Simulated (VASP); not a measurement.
# CaAs2Pd2 (I4/mmm) in VASP: single point with LDA

Aim: the single point of CaAs2Pd2 with LDA.

Program: VASP 6.6.1. These are calculated values, not measurements. Logs are shortened: lines on timing, memory, paths and dates and some standing lists are left out, and cuts for length are marked.

## Step 1: The cell of the first run

Symmetry: I4/mmm, No. 139, tetragonal system. Conventional cell: a = 4.310 Å, b = 4.310 Å, c = 10.227 Å, α = 90.00°, β = 90.00°, γ = 90.00°. Within 4.4 Å of Ca (site symmetry 4/mmm) lie 10 As at 3.29 to 3.88 Å and 8 Pd at 3.34 Å and 4 Ca at 4.31 Å. As (site symmetry 4mm) has 1 As at 2.46 Å and 4 Pd at 2.53 Å and 4 Ca at 3.29 Å within 3.3 Å. Pd (site symmetry -4m2) has 4 As at 2.53 Å and 4 Pd at 3.05 Å and 4 Ca at 3.34 Å within 3.4 Å.

## Step 2: Single point, LDA

Input file INCAR:

```
PREC = Accurate
ENCUT = 500
EDIFF = 1E-6
ISMEAR = 1
SIGMA = 0.01
LREAL = False
LASPH = True
NELM = 120
ALGO = Normal
ISIF = 2
LWAVE = False
LCHARG = False
GGA = CA
NBANDS = 28
GGA_COMPAT = False
```

Input file KPOINTS:

```
Automatic mesh
0
Gamma
  7 7 7
```

Input file POSCAR:

```
CaAs2Pd2
1.0
    5.9526148690      0.0000002198      0.0000002558
    2.8322561084      5.2356421875      0.0000002558
   -4.3924356197     -2.6178212817      3.0474817215
Ca As Pd
1 2 2
Direct
    0.0000000000      0.0000000000      0.0000000000
    0.3797473200      0.3797473200      0.0000000000
    0.6202526800      0.6202526800      0.0000000000
    0.7500000000      0.2500000000      0.5000000000
    0.2500000000      0.7500000000      0.5000000000
```

Potentials or basis: VASP PAW LDA potentials, release 64 (Ca_sv, As, Pd).

Started as:

```bash
> cat potpaw_LDA.64/Ca_sv/POTCAR potpaw_LDA.64/As/POTCAR potpaw_LDA.64/Pd/POTCAR > POTCAR
> mpirun -np 1 vasp_std > vasp.out
```

OUTCAR:

```text
PREC = Accurate
   ENCUT = 500
   EDIFF = 1E-6
   ISMEAR = 1
   LREAL = False
   LASPH = True
   NELM = 120
   ISIF = 2
   GGA = CA

 ion  position               nearest neighbor table
   1  0.000  0.000  0.000-
   2  0.380  0.380  0.000-   3 2.46   4 2.53   5 2.53   4 2.53   5 2.53
   3  0.620  0.620  0.000-   2 2.46   5 2.53   4 2.53   5 2.53   4 2.53
   4  0.750  0.250  0.500-   2 2.53   3 2.53   2 2.53   3 2.53   5 3.05   5 3.05   5 3.05   5 3.05

   5  0.250  0.750  0.500-   3 2.53   2 2.53   3 2.53   2 2.53   4 3.05   4 3.05   4 3.05   4 3.05

  LATTYP: Found a body centered tetragonal cell.
 ALAT       =     4.3097903434
 C/A-ratio  =     2.3729055112

  Lattice vectors:

 A1 = (   5.9526148690,   0.0000002198,   0.0000002558)
 A2 = (   2.8322561084,   5.2356421875,   0.0000002558)
 A3 = (  -4.3924356197,  -2.6178212817,   3.0474817215)

Analysis of symmetry for initial positions (statically):
=====================================================================
 Subroutine PRICEL returns:
 Original cell was already a primitive cell.

 Routine SETGRP: Setting up the symmetry group for a
 body centered tetragonal supercell.

 Subroutine GETGRP returns: Found 16 space group operations
 (whereof 16 operations were pure point group operations)
 out of a pool of 16 trial point group operations.

The static configuration has the point symmetry D_4h.

Analysis of symmetry for dynamics (positions and initial velocities):
=====================================================================
 Subroutine PRICEL returns:
 Original cell was already a primitive cell.

 Routine SETGRP: Setting up the symmetry group for a
 body centered tetragonal supercell.

 Subroutine GETGRP returns: Found 16 space group operations
 (whereof 16 operations were pure point group operations)
 out of a pool of 16 trial point group operations.

The dynamic configuration has the point symmetry D_4h.

 Subroutine INISYM returns: Found 16 space group operations
 (whereof 16 operations are pure point group operations),
 and found     1 'primitive' translations

----------------------------------------------------------------------------------------

                                     Primitive cell

  volume of cell :      94.9771

  direct lattice vectors                    reciprocal lattice vectors
     5.952614869  0.000000220  0.000000256     0.167993395 -0.090877173  0.164069884
     2.832256108  5.235642187  0.000000256    -0.000000014  0.190998537  0.164069884
    -4.392435620 -2.617821282  3.047481722    -0.000000014 -0.000000008  0.328139758

  length of vectors
     5.952614869  5.952614869  5.952614869     0.251792311  0.251792311  0.328139758

  position of ions in fractional coordinates (direct lattice)
     0.000000000  0.000000000  0.000000000
     0.379747320  0.379747320  1.000000000
     0.620252680  0.620252680  1.000000000
     0.750000000  0.250000000  0.500000000
     0.250000000  0.750000000  0.500000000

  ion indices of the primitive-cell ions
   primitive index   ion index
                 1           1
                 2           2
                 3           3
                 4           4
                 5           5

----------------------------------------------------------------------------------------

 KPOINTS: Automatic mesh

Automatic generation of k-mesh.
 Grid dimensions read from file:
 generate k-points for:    7    7    7

 Generating k-lattice:

  Cartesian coordinates                     Fractional coordinates (reciprocal lattice)
     0.023999056 -0.012982453  0.023438555     0.142857143  0.000000000  0.000000000
    -0.000000002  0.027285505  0.023438555     0.000000000  0.142857143 -0.000000000
    -0.000000002 -0.000000001  0.046877108    -0.000000000 -0.000000000  0.142857143

  Length of vectors
     0.035970330  0.035970330  0.046877108

  Shift w.r.t. Gamma in fractional coordinates (k-lattice)
     0.000000000  0.000000000  0.000000000

 Subroutine IBZKPT returns following result:
 ===========================================

 Found     40 irreducible k-points:

 Following reciprocal coordinates:
            Coordinates               Weight
  0.000000  0.000000  0.000000      1.000000
  0.142857 -0.000000 -0.000000      8.000000
  0.285714  0.000000  0.000000      8.000000
  0.428571 -0.000000  0.000000      8.000000
  0.142857  0.142857  0.000000      8.000000
  0.285714  0.142857  0.000000     16.000000
[... 16 lines left out ...]
 -0.142857  0.285714  0.142857      8.000000
 -0.428571  0.428571  0.142857      8.000000
 [... further k-points ...]
   k-points           NKPTS =     40   k-points in BZ     NKDIM =     40   number of bands    NBANDS=     28
   number of dos      NEDOS =    301   number of ions     NIONS =      5
   total plane-waves  NPLWV = 110592
   dimension x,y,z NGX =    48 NGY =   48 NGZ =   48
   dimension x,y,z NGXF=    96 NGYF=   96 NGZF=   96
   ions per type =               1   2   2
   NGX,Y,Z   is equivalent  to a cutoff of  13.41, 13.41, 13.41 a.u.
   NGXF,Y,Z  is equivalent  to a cutoff of  26.81, 26.81, 26.81 a.u.
 SYSTEM =  unknown system
   PREC   = accura    normal or accurate (medium, high low for compatibility)
   ISTART =      0    job   : 0-new  1-cont  2-samecut
   ICHARG =      2    charge: 1-file 2-atom 10-const
   ISPIN  =      1    spin polarized calculation?
   LNONCOLLINEAR =      F non collinear calculations
   LSORBIT =      F    spin-orbit coupling
   LASPH  =      T    aspherical Exc in radial PAW
   ENCUT  =  500.0 eV  36.75 Ry    6.06 a.u.  10.85 10.85 10.85*2*pi/ulx,y,z
   NELM   =    120;   NELMIN=  2; NELMDL= -5     # of ELM steps
   EDIFF  = 0.1E-05   stopping-criterion for ELM
   LREAL  =      F    real-space projection
   EDIFFG = 0.1E-04   stopping-criterion for IOM
   NSW    =      0    number of steps for IOM
   IBRION =     -1    ionic relax: 0-MD 1-quasi-New 2-CG
   NFREE  =      0    steps in history (QN), initial steepest desc. (CG)
   ISIF   =      2    stress and relaxation
   ISYM   =      2    0-nonsym 1-usesym 2-fastsym
   POTIM  = 0.5000    time-step for ionic-motion
   TEBEG  =    0.0;   TEEND  =   0.0 temperature during run
   PSTRESS=    0.0 pullay stress
   NELECT =      40.0000    total number of electrons
   NUPDOWN=      -1.0000    fix difference up-down
   EMIN   =  10.00;   EMAX   =-10.00  energy-range for DOS
   EFERMI =   0.00;   METHOD = LEGACY
   ISMEAR =     1;   SIGMA  =   0.01  broadening in eV -4-tet -1-fermi 0-gaus
   EFERMI_NEDOS =   21; number of points for ismear=-14 and -15
   IALGO  =     38    algorithm
   IMIX   =      4    mixing-type and parameters
     AMIX     =   0.40;   BMIX     =  1.00
     AMIX_MAG =   1.60;   BMIX_MAG =  1.00
  volume/ion in A,a.u.               =      19.00       128.19
  Fermi-wavevector in a.u.,A,eV,Ry     =   1.227124  2.318929 20.488114  1.505834
  Thomas-Fermi vector in A             =   2.362099
   LORBIT       =      0    0 simple, 1 ext, 2 COOP (PROOUT), +10 PAW based schemes
   GGA     = CA    functional components
   LHFCALC =     F    Hartree Fock is set to
   AEXX    =    0.0000 exact exchange contribution
   IVDW    =     0    specifies the selected vdW correction
   LEPSILON=     F    determine dielectric tensor
   LRPA    =     F    only Hartree local field effects (RPA)
 non-spin polarized calculation
 Methfessel and Paxton  Order N= 1 SIGMA  =   0.01
  energy-cutoff  :      500.00
  volume of cell :       94.98
 maximum number of plane-waves:      2435
 NGX is ok and might be reduce to    48

 number of electron      40.0000001 magnetization

 Free energy of the ion-electron system (eV)
  ---------------------------------------------------
  ext. energy  EPLUGINS =         0.00000000
  ---------------------------------------------------
  free energy    TOTEN  =       -29.85278206 eV

  energy without entropy =      -29.85267199  energy(sigma->0) =      -29.85274537

 E-fermi :   6.7298     XC(G=0): -11.2039

 val. band max:        6.7291582065   @ k =  -0.2857   0.1429  -0.0000
 cond. band min:       6.7302746926   @ k =  -0.1429   0.1429   0.1429
 fundamental gap:      0.0011164861
 Fermi energy:         6.7297504267

 k-point     1 :       0.0000    0.0000    0.0000
  band No.  band energies     occupation
      1     -33.8598      2.00000
      2     -15.1798      2.00000
      3     -15.1798      2.00000
      4     -15.1613      2.00000
      5      -6.3765      2.00000
      6      -3.6593      2.00000
[... 20 lines left out ...]
     27      11.0852      0.00000
     28      11.6132      0.00000

 k-point     2 :       0.1429   -0.0000   -0.0000
  band No.  band energies     occupation
      1     -33.8595      2.00000
      2     -15.1880      2.00000
      3     -15.1788      2.00000
      4     -15.1609      2.00000
      5      -6.2779      2.00000
      6      -3.6978      2.00000
[... 20 lines left out ...]
     27      11.4328      0.00000
     28      11.5534      0.00000

 k-point     3 :       0.2857    0.0000    0.0000
  band No.  band energies     occupation
      1     -33.8588      2.00000
      2     -15.2062      2.00000
      3     -15.1767      2.00000
      4     -15.1599      2.00000
      5      -6.0379      2.00000
      6      -3.7938      2.00000
[... 20 lines left out ...]
     27      11.1475      0.00000
     28      11.3044      0.00000

 k-point     4 :       0.4286   -0.0000    0.0000
  band No.  band energies     occupation
      1     -33.8583      2.00000
      2     -15.2206      2.00000
      3     -15.1750      2.00000
      4     -15.1591      2.00000
      5      -5.8204      2.00000
      6      -3.8869      2.00000
[... 578 lines left out ...]
     27      11.2260      0.00000
     28      11.2624      0.00000

 k-point    23 :      -0.1429    0.2857    0.1429
  band No.  band energies     occupation
      1     -33.8583      2.00000
      2     -15.2206      2.00000
      3     -15.1750      2.00000
      4     -15.1587      2.00000
      5      -5.8617      2.00000
      6      -3.8034      2.00000
[... 20 lines left out ...]
     27      10.7988      0.00000
     28      11.6259      0.00000

 k-point    24 :      -0.4286    0.4286    0.1429
  band No.  band energies     occupation
      1     -33.8574      2.00000
      2     -15.2135      2.00000
      3     -15.1973      2.00000
      4     -15.1570      2.00000
      5      -5.6873      2.00000
      6      -3.7952      2.00000
[... 20 lines left out ...]
     27      11.2985      0.00000
     28      11.4068      0.00000

 [... further k-points ...]
[... 5 lines left out ...]
  --------------------------------------------------------------------------------------
  -------------------------------------------------------------------------------------
  Total       -3.0571809     -3.1882857     -3.2605062      0.1211786      0.0000000      0.0000000
  in kB      -51.5718653    -53.7834843    -55.0017790      2.0441736      0.0000001      0.0000002
  external PRESSURE =     -53.4523762 kB  Pullay stress =       0.0000000 kB

 VOLUME and BASIS-vectors are now :
 -----------------------------------------------------------------------------
  energy-cutoff  :      500.00
  volume of cell :       94.98
      direct lattice vectors                 reciprocal lattice vectors
     5.952614869  0.000000220  0.000000256     0.167993395 -0.090877173  0.164069884
     2.832256108  5.235642187  0.000000256    -0.000000014  0.190998537  0.164069884
    -4.392435620 -2.617821282  3.047481722    -0.000000014 -0.000000008  0.328139758

 POSITION                                       TOTAL-FORCE (eV/Angst)
 -----------------------------------------------------------------------------------
      0.00000      0.00000      0.00000         0.000000      0.000000      0.000000
      3.33603      1.98822      0.00000        -0.323666     -0.192900     -0.000000
      5.44884      3.24742      0.00000         0.323666      0.192900      0.000000
      2.97631      0.00000      1.52374        -0.000000     -0.000000      0.000000
      1.41613      2.61782      1.52374         0.000000     -0.000000      0.000000
 -----------------------------------------------------------------------------------
    total drift:                                0.000000      0.000000     -0.000000

  FREE ENERGIE OF THE ION-ELECTRON SYSTEM (eV)
  ---------------------------------------------------
  free  energy   TOTEN  =       -29.8527820644 eV

  energy  without entropy=      -29.8526719897  energy(sigma->0) =      -29.85274537
```

Run time: 2.7 min. Hardware: 1 thread of Intel Xeon (Emerald Rapids), shared host; peak memory 0.32 GiB.

What came out:

```
Free energy            : -29.8528 eV
Pressure               : -5.3 GPa
Largest force          : 0.377 eV/Å
Band gap on the k mesh : zero (bands 20 and 21 overlap by 1.89 eV)
```

Forces in eV/Å, atoms in the order of the input:
```
Ca   0.000  0.000  0.000
As  -0.324 -0.193  0.000
As   0.324  0.193  0.000
Pd   0.000  0.000  0.000
Pd   0.000  0.000  0.000
```

Levels at points of the mesh, in eV from the Fermi level:
```
           k point  band 18  band 19  band 20  band 21  band 22  band 23
(0.00, 0.00, 0.00)    -1.26    -1.20     0.54     0.54     0.84     1.57
```

Caveat: the cell stands under tension.
